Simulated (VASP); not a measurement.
# FrS (Pm-3m) in VASP: notebook

The runs below take FrS through single point, with PBEsol.

All numbers are computed with VASP 6.6.1; they aren't measurements. Logs are shortened: lines on timing, memory, paths and dates and some standing lists are left out, and cuts for length are marked.

### Step 1. The cell of the first run

The structure is cubic, space group Pm-3m (No. 221). Conventional cell: a = 4.805 Å, b = 4.805 Å, c = 4.805 Å, α = 90.00°, β = 90.00°, γ = 90.00°. Fr (site symmetry m-3m) has 8 S at 4.16 Å and 6 Fr at 4.80 Å within 5.5 Å. S (site symmetry m-3m) has 8 Fr at 4.16 Å and 6 S at 4.80 Å within 5.5 Å.

### Step 2. Single point, PBEsol

INCAR reads:

```
SYSTEM = FrS
PREC = Accurate
ENCUT = 500
EDIFF = 1E-6
ISMEAR = 0
SIGMA = 0.05
LREAL = .FALSE.
LASPH = .TRUE.
NELM = 120
ALGO = Normal
ISIF = 2
LWAVE = .FALSE.
LCHARG = .FALSE.
GGA = PS
NBANDS = 14
GGA_COMPAT = .FALSE.
```

KPOINTS reads:

```
regular mesh
0
G
  4 4 4
  0 0 0
```

POSCAR reads:

```
FrS
1.0
    4.8048839179      0.0000000000      0.0000000000
    0.0000000000      4.8048839179      0.0000000000
    0.0000000000      0.0000000000      4.8048839179
Fr S
1 1
Direct
    0.0000000000      0.0000000000      0.0000000000
    0.5000000000      0.5000000000      0.5000000000
```

Potentials or basis: VASP PAW PBE potentials, release 64 (Fr_sv, S).

On the command line:

```console
$ cat potpaw_PBE.64/Fr_sv/POTCAR potpaw_PBE.64/S/POTCAR > POTCAR
$ mpirun -np 1 vasp_std > vasp.out
```

OUTCAR:

```text
SYSTEM = FrS
   PREC = Accurate
   ENCUT = 500
   EDIFF = 1E-6
   ISMEAR = 0
   LREAL = .FALSE.
   LASPH = .TRUE.
   NELM = 120
   ISIF = 2
   GGA = PS

 ion  position               nearest neighbor table
   1  0.000  0.000  0.000-
   2  0.500  0.500  0.500-

  LATTYP: Found a simple cubic cell.
 ALAT       =     4.8048839179

  Lattice vectors:

 A1 = (   4.8048839179,   0.0000000000,   0.0000000000)
 A2 = (   0.0000000000,   4.8048839179,   0.0000000000)
 A3 = (   0.0000000000,   0.0000000000,   4.8048839179)

Analysis of symmetry for initial positions (statically):
=====================================================================
 Subroutine PRICEL returns:
 Original cell was already a primitive cell.

 Routine SETGRP: Setting up the symmetry group for a
 simple cubic supercell.

 Subroutine GETGRP returns: Found 48 space group operations
 (whereof 48 operations were pure point group operations)
 out of a pool of 48 trial point group operations.

The static configuration has the point symmetry O_h .

Analysis of symmetry for dynamics (positions and initial velocities):
=====================================================================
 Subroutine PRICEL returns:
 Original cell was already a primitive cell.

 Routine SETGRP: Setting up the symmetry group for a
 simple cubic supercell.

 Subroutine GETGRP returns: Found 48 space group operations
 (whereof 48 operations were pure point group operations)
 out of a pool of 48 trial point group operations.

The dynamic configuration has the point symmetry O_h .

 Subroutine INISYM returns: Found 48 space group operations
 (whereof 48 operations are pure point group operations),
 and found     1 'primitive' translations

----------------------------------------------------------------------------------------

                                     Primitive cell

  volume of cell :     110.9299

  direct lattice vectors                    reciprocal lattice vectors
     4.804883918  0.000000000  0.000000000     0.208121573  0.000000000  0.000000000
     0.000000000  4.804883918  0.000000000     0.000000000  0.208121573  0.000000000
     0.000000000  0.000000000  4.804883918     0.000000000  0.000000000  0.208121573

  length of vectors
     4.804883918  4.804883918  4.804883918     0.208121573  0.208121573  0.208121573

  position of ions in fractional coordinates (direct lattice)
     0.000000000  0.000000000  0.000000000
     0.500000000  0.500000000  0.500000000

  ion indices of the primitive-cell ions
   primitive index   ion index
                 1           1
                 2           2

----------------------------------------------------------------------------------------

 KPOINTS: regular mesh

Automatic generation of k-mesh.
 Grid dimensions read from file:
 generate k-points for:    4    4    4

 Generating k-lattice:

  Cartesian coordinates                     Fractional coordinates (reciprocal lattice)
     0.052030393  0.000000000  0.000000000     0.250000000  0.000000000  0.000000000
     0.000000000  0.052030393  0.000000000     0.000000000  0.250000000  0.000000000
     0.000000000  0.000000000  0.052030393     0.000000000  0.000000000  0.250000000

  Length of vectors
     0.052030393  0.052030393  0.052030393

  Shift w.r.t. Gamma in fractional coordinates (k-lattice)
     0.000000000  0.000000000  0.000000000

 Subroutine IBZKPT returns following result:
 ===========================================

 Found     10 irreducible k-points:

 Following reciprocal coordinates:
            Coordinates               Weight
  0.000000  0.000000  0.000000      1.000000
  0.250000  0.000000  0.000000      6.000000
  0.500000  0.000000  0.000000      3.000000
  0.250000  0.250000  0.000000     12.000000
  0.500000  0.250000  0.000000     12.000000
  0.500000  0.500000  0.000000      3.000000
  0.250000  0.250000  0.250000      8.000000
  0.500000  0.250000  0.250000     12.000000
  0.500000  0.500000  0.250000      6.000000
  0.500000  0.500000  0.500000      1.000000
   k-points           NKPTS =     10   k-points in BZ     NKDIM =     10   number of bands    NBANDS=     14
   number of dos      NEDOS =    301   number of ions     NIONS =      2
   total plane-waves  NPLWV =  46656
   dimension x,y,z NGX =    36 NGY =   36 NGZ =   36
   dimension x,y,z NGXF=    72 NGYF=   72 NGZF=   72
   ions per type =               1   1
   NGX,Y,Z   is equivalent  to a cutoff of  12.46, 12.46, 12.46 a.u.
   NGXF,Y,Z  is equivalent  to a cutoff of  24.91, 24.91, 24.91 a.u.
 SYSTEM =  FrS
   PREC   = accura    normal or accurate (medium, high low for compatibility)
   ISTART =      0    job   : 0-new  1-cont  2-samecut
   ICHARG =      2    charge: 1-file 2-atom 10-const
   ISPIN  =      1    spin polarized calculation?
   LNONCOLLINEAR =      F non collinear calculations
   LSORBIT =      F    spin-orbit coupling
   LASPH  =      T    aspherical Exc in radial PAW
   ENCUT  =  500.0 eV  36.75 Ry    6.06 a.u.   8.76  8.76  8.76*2*pi/ulx,y,z
   NELM   =    120;   NELMIN=  2; NELMDL= -5     # of ELM steps
   EDIFF  = 0.1E-05   stopping-criterion for ELM
   LREAL  =      F    real-space projection
   EDIFFG = 0.1E-04   stopping-criterion for IOM
   NSW    =      0    number of steps for IOM
   IBRION =     -1    ionic relax: 0-MD 1-quasi-New 2-CG
   NFREE  =      0    steps in history (QN), initial steepest desc. (CG)
   ISIF   =      2    stress and relaxation
   ISYM   =      2    0-nonsym 1-usesym 2-fastsym
   POTIM  = 0.5000    time-step for ionic-motion
   TEBEG  =    0.0;   TEEND  =   0.0 temperature during run
   PSTRESS=    0.0 pullay stress
   NELECT =      15.0000    total number of electrons
   NUPDOWN=      -1.0000    fix difference up-down
   EMIN   =  10.00;   EMAX   =-10.00  energy-range for DOS
[... 5 lines left out ...]
     AMIX     =   0.40;   BMIX     =  1.00
     AMIX_MAG =   1.60;   BMIX_MAG =  1.00
  volume/ion in A,a.u.               =      55.46       374.30
  Fermi-wavevector in a.u.,A,eV,Ry     =   0.840277  1.587893  9.606598  0.706065
  Thomas-Fermi vector in A             =   1.954632
   LORBIT       =      0    0 simple, 1 ext, 2 COOP (PROOUT), +10 PAW based schemes
   GGA     = PS    functional components
   LHFCALC =     F    Hartree Fock is set to
   AEXX    =    0.0000 exact exchange contribution
   IVDW    =     0    specifies the selected vdW correction
   LEPSILON=     F    determine dielectric tensor
   LRPA    =     F    only Hartree local field effects (RPA)
 non-spin polarized calculation
 Gauss-broadening in eV      SIGMA  =   0.05
  energy-cutoff  :      500.00
  volume of cell :      110.93
 maximum number of plane-waves:      2832
 NGX is ok and might be reduce to    36
   NGX = 17   NGY = 17   NGZ = 17

 number of electron      15.0000002 magnetization

 Free energy of the ion-electron system (eV)
  ---------------------------------------------------
  ext. energy  EPLUGINS =         0.00000000
  ---------------------------------------------------
  free energy    TOTEN  =        -5.32962886 eV

  energy without entropy =       -5.31341554  energy(sigma->0) =       -5.32152220

 E-fermi :  -0.8216     XC(G=0):  -6.9602

 val. band max:       -0.8506075053   @ k =   0.5000   0.0000   0.0000
 cond. band min:      -0.8105735835   @ k =   0.2500   0.0000   0.0000
 fundamental gap:      0.0400339217
 Fermi energy:        -0.8215738974

 k-point     1 :       0.0000    0.0000    0.0000
  band No.  band energies     occupation
      1     -23.6673      2.00000
      2     -10.8915      2.00000
      3      -7.2590      2.00000
      4      -7.2590      2.00000
      5      -7.2590      2.00000
      6      -0.7724      0.16461
      7      -0.7724      0.16461
      8      -0.7724      0.16461
      9       1.7881      0.00000
     10       3.5929      0.00000
     11       3.5929      0.00000
     12       7.1705      0.00000
     13       7.1705      0.00000
     14       7.1705      0.00000

 k-point     2 :       0.2500    0.0000    0.0000
  band No.  band energies     occupation
      1     -23.6623      2.00000
      2     -10.8895      2.00000
      3      -7.3908      2.00000
      4      -7.2363      2.00000
      5      -7.2363      2.00000
      6      -1.2981      2.00000
      7      -0.8106      0.75570
      8      -0.8106      0.75570
      9       2.8255      0.00000
     10       3.8922      0.00000
     11       4.4082      0.00000
     12       6.7953      0.00000
     13       6.7953      0.00000
     14       7.3911      0.00000

 k-point     3 :       0.5000    0.0000    0.0000
  band No.  band energies     occupation
      1     -23.6574      2.00000
      2     -10.8883      2.00000
      3      -7.5116      2.00000
      4      -7.2133      2.00000
      5      -7.2133      2.00000
      6      -1.6785      2.00000
      7      -0.8506      1.58846
      8      -0.8506      1.58846
      9       4.1450      0.00000
     10       4.3744      0.00000
     11       5.0652      0.00000
     12       6.2133      0.00000
     13       6.6338      0.00000
     14       6.6338      0.00000
[... 86 lines left out ...]
 k-point     9 :       0.5000    0.5000    0.2500
  band No.  band energies     occupation
      1     -23.6431      2.00000
      2     -10.7990      2.00000
      3      -7.5471      2.00000
      4      -7.5471      2.00000
      5      -7.3502      2.00000
      6      -1.3013      2.00000
      7      -1.3013      2.00000
      8      -1.1214      2.00000
      9       4.4040      0.00000
     10       4.7140      0.00000
     11       5.5553      0.00000
     12       5.5553      0.00000
     13       6.9944      0.00000
     14       6.9944      0.00000

 k-point    10 :       0.5000    0.5000    0.5000
  band No.  band energies     occupation
      1     -23.6384      2.00000
      2     -10.7793      2.00000
      3      -7.5102      2.00000
      4      -7.5102      2.00000
      5      -7.5102      2.00000
      6      -1.4341      2.00000
      7      -1.4341      2.00000
      8      -1.4341      2.00000
      9       5.7089      0.00000
     10       5.7089      0.00000
     11       5.7089      0.00000
     12       6.5111      0.00000
     13       6.5111      0.00000
     14       6.5111      0.00000

------------------------ aborting loop because EDIFF is reached ----------------------------------------

  FORCE on cell =-STRESS in cart. coord.  units (eV):
  Direction    XX          YY          ZZ          XY          YZ          ZX
  --------------------------------------------------------------------------------------
  -------------------------------------------------------------------------------------
  Total       -1.8934281     -1.8934281     -1.8934281      0.0000000      0.0000000      0.0000000
  in kB      -27.3470642    -27.3470642    -27.3470642      0.0000000      0.0000000      0.0000000
  external PRESSURE =     -27.3470642 kB  Pullay stress =       0.0000000 kB

 VOLUME and BASIS-vectors are now :
 -----------------------------------------------------------------------------
  energy-cutoff  :      500.00
  volume of cell :      110.93
      direct lattice vectors                 reciprocal lattice vectors
     4.804883918  0.000000000  0.000000000     0.208121573  0.000000000  0.000000000
     0.000000000  4.804883918  0.000000000     0.000000000  0.208121573  0.000000000
     0.000000000  0.000000000  4.804883918     0.000000000  0.000000000  0.208121573

 POSITION                                       TOTAL-FORCE (eV/Angst)
 -----------------------------------------------------------------------------------
      0.00000      0.00000      0.00000         0.000000      0.000000      0.000000
      2.40244      2.40244      2.40244         0.000000      0.000000      0.000000
 -----------------------------------------------------------------------------------
    total drift:                               -0.000000      0.000000      0.000000

  FREE ENERGIE OF THE ION-ELECTRON SYSTEM (eV)
  ---------------------------------------------------
  free  energy   TOTEN  =        -5.3296288574 eV

  energy  without entropy=       -5.3134155383  energy(sigma->0) =       -5.32152220
```

Wall time 13 s (1 thread of AMD EPYC 7R13 (Zen 3), shared host); peak memory 0.18 GiB.

What came out:

- Free energy: -5.3296 eV
- Pressure: -2.7 GPa
- Band gap on the k mesh: zero (an odd number of electrons rules out a gap without spin polarisation)

Levels at points of the mesh, in eV from the Fermi level:
```csv
k point,band 4,band 5,band 6,band 7,band 8,band 9,band 10,band 11
"(0.00, 0.00, 0.00)",-6.44,-6.44,0.05,0.05,0.05,2.61,4.41,4.41
"(0.50, 0.00, 0.00)",-6.39,-6.39,-0.86,-0.03,-0.03,4.97,5.20,5.89
"(0.50, 0.50, 0.00)",-6.76,-6.36,-0.35,-0.35,0.08,4.10,4.66,6.39
"(0.50, 0.50, 0.50)",-6.69,-6.69,-0.61,-0.61,-0.61,6.53,6.53,6.53
```

Caveat: the PAW data sets were made with another functional, which shifts forces and pressure a little; spin-orbit coupling is left out, which moves the levels of the heavy elements; an odd number of electrons without spin polarisation forces a metal; a magnetic or distorted state may lie lower.

[end of part 1 of 2]

The gap in the log of VASP goes by the Fermi energy; the results here count the filled bands.